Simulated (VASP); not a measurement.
A run of VASP 6.6.1 is set up as follows.

Contents of INCAR:

```
SYSTEM = AlFe
PREC = Accurate
ENCUT = 520
EDIFF = 1E-6
ISMEAR = -1
SIGMA = 0.05
LREAL = .FALSE.
LASPH = .TRUE.
NELM = 150
ALGO = Fast
ISIF = 2
LWAVE = .FALSE.
LCHARG = .FALSE.
ISPIN = 2
MAGMOM = 3 0
LORBIT = 11
LMAXMIX = 4
GGA = PS
NBANDS = 16
```

Contents of KPOINTS:

```
Automatic mesh
0
G
  9 9 9
  0 0 0
```

The input POSCAR:

```
AlFe
1.0
    2.7992847566      0.0000000000      0.0000000000
    0.0000000000      2.7992847566      0.0000000000
    0.0000000000      0.0000000000      2.7992847566
Fe Al
1 1
Direct
    0.5000000000      0.5000000000      0.5000000000
    0.0000000000      0.0000000000      0.0000000000
```

Potentials or basis: VASP PAW PBE potentials, release 64 (Fe, Al).

The run is started by

```sh
$ cat potpaw_PBE.64/Fe/POTCAR potpaw_PBE.64/Al/POTCAR > POTCAR
$ mpirun -np 1 vasp_std > vasp.out
```

Question: Estimate the pressure.

Answer: 10.0 GPa.

Question: Predict the net moment.

Answer: 0.54 μB per cell.

Question: Predict the site moments.

Answer: Fe +0.57; Al -0.02 μB.

Caveat: the cell stands under pressure; the PAW data sets were made with another functional, which shifts forces and pressure a little.

The PBEsol single point behind this (2 atoms in its input) took 10 s of wall time on one MPI rank of Intel Xeon 6975P-C (Granite Rapids). The host was shared with other jobs, which can slow a run.
